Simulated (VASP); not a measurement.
# ZrMo2C3 (P-3m1) in VASP: further runs

ZrMo2C3 is run at these levels: PBE; tasks: single point.

Program: VASP 6.6.1. These are calculated values, not measurements. Logs are shortened: lines on timing, memory, paths and dates and some standing lists are left out, and cuts for length are marked.

### 1 The cell of the first run

The structure is trigonal, space group P-3m1 (No. 164). Conventional cell: a = 3.147 Å, b = 3.147 Å, c = 7.813 Å, α = 90.00°, β = 90.00°, γ = 120.00°. Zr (site symmetry -3m) has 6 C at 2.30 Å within 3.0 Å. Within 2.9 Å of Mo (site symmetry 3m) lie 6 C at 2.18 to 2.22 Å. C (site symmetry 3m) has 3 Mo at 2.18 Å and 3 Zr at 2.30 Å within 2.9 Å. Within 2.9 Å of C (site symmetry -3m) lie 6 Mo at 2.22 Å.

### 2 Single point, PBE

Input file INCAR:

```
ALGO = Normal
EDIFF = 1E-6
ENCUT = 600
GGA = PE
GGA_COMPAT = F
ISIF = 2
ISMEAR = 0
LASPH = T
LCHARG = F
LREAL = F
LWAVE = F
NBANDS = 35
NELM = 120
PREC = Accurate
SIGMA = 0.1
```

Input file KPOINTS:

```
k-points
0
Gamma
  6 6 2
```

Input file POSCAR:

```
ZrMo2C3
1.0
    3.1470549570      0.0000000000      0.0000000000
   -1.5735274785      2.7254295399      0.0000000000
    0.0000000000      0.0000000000      7.8129626189
Zr Mo C
1 2 3
Direct
    0.0000000000      0.0000000000      0.0000000000
    0.3333333333      0.6666666667      0.3364043588
    0.6666666667      0.3333333333      0.6635956412
    0.6666666667      0.3333333333      0.1813294438
    0.3333333333      0.6666666667      0.8186705562
    0.0000000000      0.0000000000      0.5000000000
```

Potentials or basis: VASP PAW PBE potentials, release 64 (Zr_sv, Mo_sv, C).

Run with:

```console
cat potpaw_PBE.64/Zr_sv/POTCAR potpaw_PBE.64/Mo_sv/POTCAR potpaw_PBE.64/C/POTCAR > POTCAR
mpirun -np 1 vasp_std > vasp.out
```

OUTCAR:

```text
EDIFF = 1E-6
   ENCUT = 600
   GGA = PE
   ISIF = 2
   ISMEAR = 0
   LASPH = T
   LREAL = F
   NELM = 120
   PREC = Accurate

 ion  position               nearest neighbor table
   1  0.000  0.000  0.000-   4 2.30   5 2.30   4 2.30   5 2.30   4 2.30   5 2.30   2 3.20   3 3.20
                             2 3.20   3 3.20   3 3.20   2 3.20
   2  0.333  0.667  0.336-   4 2.18   4 2.18   4 2.18   6 2.22   6 2.22   6 2.22   3 3.14   3 3.14
                             3 3.14   1 3.20   1 3.20   1 3.20
   3  0.667  0.333  0.664-   5 2.18   5 2.18   5 2.18   6 2.22   6 2.22   6 2.22   2 3.14   2 3.14
                             2 3.14   1 3.20   1 3.20   1 3.20
   4  0.667  0.333  0.181-   2 2.18   2 2.18   2 2.18   1 2.30   1 2.30   1 2.30
   5  0.333  0.667  0.819-   3 2.18   3 2.18   3 2.18   1 2.30   1 2.30   1 2.30
   6  0.000  0.000  0.500-   2 2.22   3 2.22   3 2.22   2 2.22   3 2.22   2 2.22

  LATTYP: Found a hexagonal cell.
 ALAT       =     3.1470549570
 C/A-ratio  =     2.4826266861

  Lattice vectors:

 A1 = (   3.1470549570,   0.0000000000,   0.0000000000)
 A2 = (  -1.5735274785,   2.7254295399,   0.0000000000)
 A3 = (   0.0000000000,   0.0000000000,   7.8129626189)

Analysis of symmetry for initial positions (statically):
=====================================================================
 Subroutine PRICEL returns:
 Original cell was already a primitive cell.

 Routine SETGRP: Setting up the symmetry group for a
 hexagonal supercell.

 Subroutine GETGRP returns: Found 12 space group operations
 (whereof 12 operations were pure point group operations)
 out of a pool of 24 trial point group operations.

The static configuration has the point symmetry D_3d.

Analysis of symmetry for dynamics (positions and initial velocities):
=====================================================================
 Subroutine PRICEL returns:
 Original cell was already a primitive cell.

 Routine SETGRP: Setting up the symmetry group for a
 hexagonal supercell.

 Subroutine GETGRP returns: Found 12 space group operations
 (whereof 12 operations were pure point group operations)
 out of a pool of 24 trial point group operations.

The dynamic configuration has the point symmetry D_3d.

 Subroutine INISYM returns: Found 12 space group operations
 (whereof 12 operations are pure point group operations),
 and found     1 'primitive' translations

----------------------------------------------------------------------------------------

                                     Primitive cell

  volume of cell :      67.0124

  direct lattice vectors                    reciprocal lattice vectors
     3.147054957  0.000000000  0.000000000     0.317757400  0.183457320  0.000000000
    -1.573527478  2.725429540  0.000000000     0.000000000  0.366914641  0.000000000
     0.000000000  0.000000000  7.812962619     0.000000000  0.000000000  0.127992421

  length of vectors
     3.147054957  3.147054957  7.812962619     0.366914641  0.366914641  0.127992421

  position of ions in fractional coordinates (direct lattice)
     0.000000000  0.000000000  0.000000000
     0.333333333  0.666666667  0.336404359
     0.666666667  0.333333333  0.663595641
     0.666666667  0.333333333  0.181329444
     0.333333333  0.666666667  0.818670556
     0.000000000  0.000000000  0.500000000

  ion indices of the primitive-cell ions
   primitive index   ion index
                 1           1
                 2           2
                 3           3
                 4           4
                 5           5
                 6           6

----------------------------------------------------------------------------------------

 KPOINTS: k-points

Automatic generation of k-mesh.
 Grid dimensions read from file:
 generate k-points for:    6    6    2

 Generating k-lattice:

  Cartesian coordinates                     Fractional coordinates (reciprocal lattice)
     0.052959567  0.030576220  0.000000000     0.166666667  0.000000000  0.000000000
     0.000000000  0.061152440  0.000000000     0.000000000  0.166666667  0.000000000
     0.000000000  0.000000000  0.063996210     0.000000000  0.000000000  0.500000000

  Length of vectors
     0.061152440  0.061152440  0.063996210

  Shift w.r.t. Gamma in fractional coordinates (k-lattice)
     0.000000000  0.000000000  0.000000000

 Subroutine IBZKPT returns following result:
 ===========================================

 Found     14 irreducible k-points:

 Following reciprocal coordinates:
            Coordinates               Weight
  0.000000  0.000000  0.000000      1.000000
  0.166667  0.000000  0.000000      6.000000
  0.333333  0.000000  0.000000      6.000000
  0.500000  0.000000  0.000000      3.000000
  0.166667  0.166667  0.000000      6.000000
  0.333333  0.166667  0.000000     12.000000
  0.333333  0.333333  0.000000      2.000000
  0.000000  0.000000  0.500000      1.000000
  0.166667  0.000000  0.500000      6.000000
  0.333333  0.000000  0.500000      6.000000
  0.500000  0.000000  0.500000      3.000000
  0.166667  0.166667  0.500000      6.000000
  0.333333  0.166667  0.500000     12.000000
  0.333333  0.333333  0.500000      2.000000
   k-points           NKPTS =     14   k-points in BZ     NKDIM =     14   number of bands    NBANDS=     35
   number of dos      NEDOS =    301   number of ions     NIONS =      6
   total plane-waves  NPLWV =  50176
   dimension x,y,z NGX =    28 NGY =   28 NGZ =   64
   dimension x,y,z NGXF=    56 NGYF=   56 NGZF=  128
   ions per type =               1   2   3
   NGX,Y,Z   is equivalent  to a cutoff of  14.79, 14.79, 13.62 a.u.
   NGXF,Y,Z  is equivalent  to a cutoff of  29.58, 29.58, 27.24 a.u.
 SYSTEM =  unknown system
   PREC   = accura    normal or accurate (medium, high low for compatibility)
   ISTART =      0    job   : 0-new  1-cont  2-samecut
   ICHARG =      2    charge: 1-file 2-atom 10-const
   ISPIN  =      1    spin polarized calculation?
   LNONCOLLINEAR =      F non collinear calculations
   LSORBIT =      F    spin-orbit coupling
   LASPH  =      T    aspherical Exc in radial PAW
   ENCUT  =  600.0 eV  44.10 Ry    6.64 a.u.   6.29  6.29 15.60*2*pi/ulx,y,z
   NELM   =    120;   NELMIN=  2; NELMDL= -5     # of ELM steps
   EDIFF  = 0.1E-05   stopping-criterion for ELM
   LREAL  =      F    real-space projection
   EDIFFG = 0.1E-04   stopping-criterion for IOM
   NSW    =      0    number of steps for IOM
   IBRION =     -1    ionic relax: 0-MD 1-quasi-New 2-CG
   NFREE  =      0    steps in history (QN), initial steepest desc. (CG)
   ISIF   =      2    stress and relaxation
   ISYM   =      2    0-nonsym 1-usesym 2-fastsym
   POTIM  = 0.5000    time-step for ionic-motion
   TEBEG  =    0.0;   TEEND  =   0.0 temperature during run
   PSTRESS=    0.0 pullay stress
   NELECT =      52.0000    total number of electrons
   NUPDOWN=      -1.0000    fix difference up-down
   EMIN   =  10.00;   EMAX   =-10.00  energy-range for DOS
   EFERMI =   0.00;   METHOD = LEGACY
   ISMEAR =     0;   SIGMA  =   0.10  broadening in eV -4-tet -1-fermi 0-gaus
   EFERMI_NEDOS =   21; number of points for ismear=-14 and -15
   IALGO  =     38    algorithm
   IMIX   =      4    mixing-type and parameters
     AMIX     =   0.40;   BMIX     =  1.00
     AMIX_MAG =   1.60;   BMIX_MAG =  1.00
  volume/ion in A,a.u.               =      11.17        75.37
  Fermi-wavevector in a.u.,A,eV,Ry     =   1.504380  2.842866 30.792157  2.263160
  Thomas-Fermi vector in A             =   2.615367
   LORBIT       =      0    0 simple, 1 ext, 2 COOP (PROOUT), +10 PAW based schemes
   GGA     = PE    functional components
   LHFCALC =     F    Hartree Fock is set to
   AEXX    =    0.0000 exact exchange contribution
   IVDW    =     0    specifies the selected vdW correction
   LEPSILON=     F    determine dielectric tensor
   LRPA    =     F    only Hartree local field effects (RPA)
 non-spin polarized calculation
 Gauss-broadening in eV      SIGMA  =   0.10
  energy-cutoff  :      600.00
  volume of cell :       67.01
 maximum number of plane-waves:      2264
 NGX is ok and might be reduce to    28

 number of electron      51.9999997 magnetization

 Free energy of the ion-electron system (eV)
  ---------------------------------------------------
  ext. energy  EPLUGINS =         0.00000000
  ---------------------------------------------------
  free energy    TOTEN  =       -59.22008878 eV

  energy without entropy =      -59.19696115  energy(sigma->0) =      -59.20852497

 E-fermi :  11.9897     XC(G=0): -13.0772

 val. band max:       11.9490820458   @ k =   0.3333   0.1667   0.0000
 cond. band min:      11.9969507747   @ k =   0.3333   0.0000   0.5000
 fundamental gap:      0.0478687289
 Fermi energy:        11.9897351677

 k-point     1 :       0.0000    0.0000    0.0000
  band No.  band energies     occupation
      1     -50.0270      2.00000
      2     -49.9928      2.00000
      3     -36.7953      2.00000
      4     -24.2465      2.00000
      5     -23.9674      2.00000
      6     -23.9514      2.00000
[... 27 lines left out ...]
     34      14.3431      0.00000
     35      14.3431      0.00000

 k-point     2 :       0.1667    0.0000    0.0000
  band No.  band energies     occupation
      1     -50.0140      2.00000
      2     -49.9838      2.00000
      3     -36.7631      2.00000
      4     -24.2195      2.00000
      5     -24.0761      2.00000
      6     -24.0199      2.00000
[... 27 lines left out ...]
     34      15.0992      0.00000
     35      15.6358      0.00000

 k-point     3 :       0.3333    0.0000    0.0000
  band No.  band energies     occupation
      1     -49.9868      2.00000
      2     -49.9670      2.00000
      3     -36.6979      2.00000
      4     -24.2978      2.00000
      5     -24.2575      2.00000
      6     -24.1010      2.00000
[... 27 lines left out ...]
     34      16.0672      0.00000
     35      16.8149      0.00000

 k-point     4 :       0.5000    0.0000    0.0000
  band No.  band energies     occupation
      1     -49.9715      2.00000
      2     -49.9602      2.00000
      3     -36.6649      2.00000
      4     -24.4010      2.00000
      5     -24.3486      2.00000
      6     -24.0692      2.00000
[... 27 lines left out ...]
     34      17.0161      0.00000
     35      17.7074      0.00000

 k-point     5 :       0.1667    0.1667    0.0000
  band No.  band energies     occupation
      1     -49.9938      2.00000
      2     -49.9710      2.00000
      3     -36.7143      2.00000
      4     -24.2277      2.00000
      5     -24.2031      2.00000
      6     -24.1149      2.00000
[... 258 lines left out ...]
 k-point    12 :       0.1667    0.1667    0.5000
  band No.  band energies     occupation
      1     -49.9938      2.00000
      2     -49.9710      2.00000
      3     -36.7143      2.00000
      4     -24.2277      2.00000
      5     -24.2016      2.00000
      6     -24.1178      2.00000
[... 27 lines left out ...]
     34      15.7496      0.00000
     35      16.7017      0.00000

 k-point    13 :       0.3333    0.1667    0.5000
  band No.  band energies     occupation
      1     -49.9715      2.00000
      2     -49.9601      2.00000
      3     -36.6650      2.00000
      4     -24.3443      2.00000
      5     -24.3011      2.00000
      6     -24.1291      2.00000
[... 27 lines left out ...]
     34      16.5517      0.00000
     35      16.7343      0.00000

 k-point    14 :       0.3333    0.3333    0.5000
  band No.  band energies     occupation
      1     -49.9603      2.00000
      2     -49.9603      2.00000
      3     -36.6485      2.00000
      4     -24.2775      2.00000
      5     -24.2588      2.00000
      6     -24.2588      2.00000
[... 27 lines left out ...]
     34      16.9975      0.00000
     35      17.1836      0.00000

------------------------ aborting loop because EDIFF is reached ----------------------------------------

  FORCE on cell =-STRESS in cart. coord.  units (eV):
  Direction    XX          YY          ZZ          XY          YZ          ZX
  --------------------------------------------------------------------------------------
  -------------------------------------------------------------------------------------
  Total       -0.1975466     -0.1975466      0.1570255      0.0000000     -0.0000000      0.0000000
  in kB       -4.7230769     -4.7230769      3.7542717      0.0000000     -0.0000000      0.0000000
  external PRESSURE =      -1.8972940 kB  Pullay stress =       0.0000000 kB

 VOLUME and BASIS-vectors are now :
 -----------------------------------------------------------------------------
  energy-cutoff  :      600.00
  volume of cell :       67.01
      direct lattice vectors                 reciprocal lattice vectors
     3.147054957  0.000000000  0.000000000     0.317757400  0.183457320  0.000000000
    -1.573527478  2.725429540  0.000000000     0.000000000  0.366914641  0.000000000
     0.000000000  0.000000000  7.812962619     0.000000000  0.000000000  0.127992421

 POSITION                                       TOTAL-FORCE (eV/Angst)
 -----------------------------------------------------------------------------------
      0.00000      0.00000      0.00000        -0.000000      0.000000      0.000000
     -0.00000      1.81695      2.62831         0.000000      0.000000     -0.119267
      1.57353      0.90848      5.18465        -0.000000     -0.000000      0.119267
      1.57353      0.90848      1.41672        -0.000000      0.000000      0.013710
     -0.00000      1.81695      6.39624         0.000000     -0.000000     -0.013710
      0.00000      0.00000      3.90648        -0.000000      0.000000      0.000000
 -----------------------------------------------------------------------------------
    total drift:                               -0.000000      0.000000      0.000000

  FREE ENERGIE OF THE ION-ELECTRON SYSTEM (eV)
  ---------------------------------------------------
  free  energy   TOTEN  =       -59.2200887847 eV

  energy  without entropy=      -59.1969611493  energy(sigma->0) =      -59.20852497
```

Wall time 50 s (1 thread of Intel Xeon (Emerald Rapids), shared host); peak memory 0.23 GiB.

Results:

```
Free energy            : -59.2201 eV
Pressure               : -0.2 GPa
Largest force          : 0.119 eV/Å
Band gap on the k mesh : zero (bands 26 and 27 overlap by 0.87 eV)
```

Forces in eV/Å, atoms in the order of the input:
```
Zr   0.000  0.000  0.000
Mo   0.000  0.000 -0.119
Mo   0.000  0.000  0.119
C    0.000  0.000  0.014
C    0.000  0.000 -0.014
C    0.000  0.000  0.000
```

Stress tensor (GPa, compression positive):
```
-0.47  0.00  0.00
 0.00 -0.47  0.00
 0.00  0.00  0.38
```

Caveat: the k points lie up to 0.40 Å⁻¹ apart, too coarse for converged energies and pressures of a metal.

### 3 Single point, PBE

Input file INCAR:

```
PREC = Accurate
ENCUT = 600
EDIFF = 1E-6
ISMEAR = 0
SIGMA = 0.2
LREAL = False
LASPH = True
NELM = 120
ALGO = Normal
ISIF = 2
LWAVE = False
LCHARG = True
GGA = PE
LELF = True
LVHAR = True
NBANDS = 35
GGA_COMPAT = False
```

Input file KPOINTS:

```
Automatic mesh
0
Gamma
  6 6 2
```

POSCAR is that of step 2.

Potentials or basis: VASP PAW PBE potentials, release 64 (Zr_sv, Mo_sv, C).

Run with:

```console
cat potpaw_PBE.64/Zr_sv/POTCAR potpaw_PBE.64/Mo_sv/POTCAR potpaw_PBE.64/C/POTCAR > POTCAR
mpirun -np 1 vasp_std > vasp.out
```

OUTCAR:

```text
PREC = Accurate
   ENCUT = 600
   EDIFF = 1E-6
   ISMEAR = 0
   LREAL = False
   LASPH = True
   NELM = 120
   ISIF = 2
   GGA = PE

 ion  position               nearest neighbor table
   1  0.000  0.000  0.000-   4 2.30   5 2.30   4 2.30   5 2.30   4 2.30   5 2.30   2 3.20   3 3.20
                             2 3.20   3 3.20   3 3.20   2 3.20
   2  0.333  0.667  0.336-   4 2.18   4 2.18   4 2.18   6 2.22   6 2.22   6 2.22   3 3.14   3 3.14
                             3 3.14   1 3.20   1 3.20   1 3.20
   3  0.667  0.333  0.664-   5 2.18   5 2.18   5 2.18   6 2.22   6 2.22   6 2.22   2 3.14   2 3.14
                             2 3.14   1 3.20   1 3.20   1 3.20
[... 731 lines left out ...]
  Total       -0.0444460     -0.0444460     -0.0315259      0.0000000      0.0000000      0.0000000
  in kB       -1.0626443     -1.0626443     -0.7537414      0.0000000      0.0000000      0.0000000
  external PRESSURE =      -0.9596767 kB  Pullay stress =       0.0000000 kB

 VOLUME and BASIS-vectors are now :
 -----------------------------------------------------------------------------
  energy-cutoff  :      600.00
  volume of cell :       67.01
      direct lattice vectors                 reciprocal lattice vectors
     3.147054957  0.000000000  0.000000000     0.317757400  0.183457320  0.000000000
    -1.573527478  2.725429540  0.000000000     0.000000000  0.366914641  0.000000000
     0.000000000  0.000000000  7.812962619     0.000000000  0.000000000  0.127992421

 POSITION                                       TOTAL-FORCE (eV/Angst)
 -----------------------------------------------------------------------------------
      0.00000      0.00000      0.00000        -0.000000      0.000000     -0.000000
     -0.00000      1.81695      2.62831        -0.000000      0.000000     -0.036630
      1.57353      0.90848      5.18465         0.000000     -0.000000      0.036630
      1.57353      0.90848      1.41672        -0.000000      0.000000      0.003761
     -0.00000      1.81695      6.39624        -0.000000     -0.000000     -0.003761
      0.00000      0.00000      3.90648        -0.000000      0.000000     -0.000000
 -----------------------------------------------------------------------------------
    total drift:                               -0.000000      0.000000      0.000000

  FREE ENERGIE OF THE ION-ELECTRON SYSTEM (eV)
  ---------------------------------------------------
  free  energy   TOTEN  =       -59.2501246298 eV

  energy  without entropy=      -59.1756616731  energy(sigma->0) =      -59.21289315
```

OSZICAR:

```text
N       E                     dE             d eps       ncg     rms          rms(c)
DAV:   1     0.549940410852E+03    0.54994E+03   -0.33329E+04   980   0.171E+03
DAV:   2    -0.407590441742E+02   -0.59070E+03   -0.57514E+03  1113   0.471E+02
DAV:   3    -0.701758156361E+02   -0.29417E+02   -0.28946E+02  1444   0.961E+01
DAV:   4    -0.711498925107E+02   -0.97408E+00   -0.97130E+00  1384   0.140E+01
DAV:   5    -0.711678005166E+02   -0.17908E-01   -0.17901E-01  1321   0.189E+00    0.491E+01
DAV:   6    -0.619594318317E+02    0.92084E+01   -0.91201E+01  1109   0.432E+01    0.138E+01
DAV:   7    -0.602288077760E+02    0.17306E+01   -0.33782E+01  1146   0.260E+01    0.115E+01
DAV:   8    -0.593180813704E+02    0.91073E+00   -0.63723E+00  1130   0.109E+01    0.599E+00
DAV:   9    -0.592558091581E+02    0.62272E-01   -0.62703E-01  1201   0.407E+00    0.982E-01
DAV:  10    -0.592498683867E+02    0.59408E-02   -0.63144E-02  1428   0.125E+00    0.413E-01
DAV:  11    -0.592501649396E+02   -0.29655E-03   -0.69049E-03  1234   0.476E-01    0.101E-01
DAV:  12    -0.592501222526E+02    0.42687E-04   -0.45891E-04  1407   0.131E-01    0.381E-02
DAV:  13    -0.592501269236E+02   -0.46709E-05   -0.40081E-05  1173   0.393E-02    0.113E-02
DAV:  14    -0.592501245011E+02    0.24224E-05   -0.63205E-06  1079   0.133E-02    0.323E-03
DAV:  15    -0.592501246298E+02   -0.12867E-06   -0.56656E-07   604   0.473E-03
   1 F= -.59250125E+02 E0= -.59212893E+02  d E =-.744630E-01
```

Run time: 81 s. Hardware: 1 thread of Intel Xeon (Emerald Rapids), shared host; peak memory 0.23 GiB.

Results:

- Free energy: -59.2501 eV
- Pressure: -0.1 GPa
- Largest force: 0.037 eV/Å
- Band gap on the k mesh: zero (bands 26 and 27 overlap by 0.86 eV)

Forces in eV/Å, atoms in the order of the input:
```
Zr   0.000  0.000  0.000
Mo   0.000  0.000 -0.037
Mo   0.000  0.000  0.037
C    0.000  0.000  0.004
C    0.000  0.000 -0.004
C    0.000  0.000  0.000
```

Caveat: the k points lie up to 0.40 Å⁻¹ apart, too coarse for converged energies and pressures of a metal.

The gap in the log of VASP goes by the Fermi energy; the results here count the filled bands.